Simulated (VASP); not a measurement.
Si2C3:

```
Si C
1.0
     2.59964    0.04191   -0.01554
    -1.26353    2.24649    0.06256
    -0.13714    0.55819   22.66369
Si C
4 6
Direct
  0.66153 0.38887 0.19502
  0.79438 0.42996 0.30465
  0.28094 0.67937 0.69431
  0.41009 0.63363 0.79537
  0.62940 0.33982 0.75856
  0.61313 0.35100 0.99721
  0.61956 0.29869 0.50455
  0.26244 0.63768 0.99445
  0.35196 0.50085 0.25342
  0.37659 0.74012 0.50245
```

```yaml
Program: VASP 6.6.1
Task: relaxation of cell and atoms
Functional: PBE
Potentials_or_basis: VASP PAW PBE potentials, release 64 (Si, C)
Cutoff: 600 eV
k_mesh: 12 × 12 × 1
Occupations: gaussian, width 0.2 eV
Spin: no spin polarisation
```

At the start: pressure 23.2 GPa; volume 13.35 Å³/atom.

Q: Where does the relaxation end?

A: Over 35 steps the energy falls by 610.9 meV/atom and the volume is 13.55 Å³/atom (+1.5 %); space group P1 (No. 1, to 0.05 Å).

Step by step:
```
step  energy change (eV)  largest force (eV/Å)  pressure (GPa)  volume (Å³)
   1              0.0000               19.4869           23.21       133.47
   2              2.3717                4.3564          -11.69       173.24
   3              0.5617                3.8007          -12.21       166.50
   4             -1.2045                3.5325          -12.24       160.47
   5             -4.6168                3.8194           -7.73       146.68
   6             -4.9806                3.1398           -0.46       140.01
   7             -5.0377                2.8436           -3.46       142.18
   8             -5.0432                2.8410           -2.86       141.70
   9             -5.2683                4.3327           -0.43       138.30
  10             -5.4672                1.1470           -2.21       139.65
  11             -5.6798                0.7539            1.40       135.97
  12             -5.6876                0.7331            2.40       135.14
  13             -5.7983                1.0285            0.29       136.42
  14             -5.8049                1.2129           -0.27       136.81
  15             -5.9088                0.7818           -1.12       137.18
  16             -5.9225                0.7640           -1.37       137.35
  17             -5.9762                0.5636            0.02       136.08
  18             -5.9770                0.5714           -0.14       136.21
  19             -6.0084                0.3694           -0.02       135.96
  20             -6.0184                0.3968            0.17       135.71
  21             -6.0377                0.4078           -0.04       135.78
  22             -6.0489                0.5936           -0.30       135.89
  23             -6.0577                0.4668           -0.30       135.85
  24             -6.0728                0.4641           -0.25       135.72
  25             -6.0733                0.4877           -0.23       135.68
  26             -6.0845                0.3634           -0.11       135.56
  27             -6.0966                0.2180            0.26       135.23
  28             -6.1005                0.1870            0.05       135.38
  29             -6.1027                0.2280           -0.26       135.61
  30             -6.1056                0.1333           -0.24       135.59
  31             -6.1077                0.0714           -0.19       135.54
  32             -6.1083                0.0534           -0.01       135.40
  33             -6.1084                0.0414            0.11       135.31
  34             -6.1085                0.0264            0.03       135.37
  35             -6.1086                0.0237           -0.07       135.45
```

Final structure:
```yaml
crystal:
  lattice:
    - [2.62461, 0.00144, -0.09207]
    - [-1.31383, 2.27339, 0.06147]
    - [-0.82805, 0.16397, 22.72412]
  atoms:
    - { symbol: Si, position: [0.68419, 0.33536, 0.19608] }
    - { symbol: Si, position: [0.74320, 0.32197, 0.30594] }
    - { symbol: Si, position: [0.29928, 0.67056, 0.69452] }
    - { symbol: Si, position: [0.35905, 0.65361, 0.80432] }
    - { symbol: C, position: [0.66202, 0.32885, 0.74940] }
    - { symbol: C, position: [0.60448, 0.32747, 0.99594] }
    - { symbol: C, position: [0.66476, 0.35278, 0.50337] }
    - { symbol: C, position: [0.27122, 0.66096, 0.99596] }
    - { symbol: C, position: [0.38052, 0.66236, 0.25104] }
    - { symbol: C, position: [0.33127, 0.68609, 0.50342] }
```

The PBE cell relaxation behind this (10 atoms in its input) took 71 min of wall time on one MPI rank of Intel Xeon 6975P-C (Granite Rapids). Launch command: `mpirun -np 1 vasp_std > vasp.out`. The host was shared with other jobs.
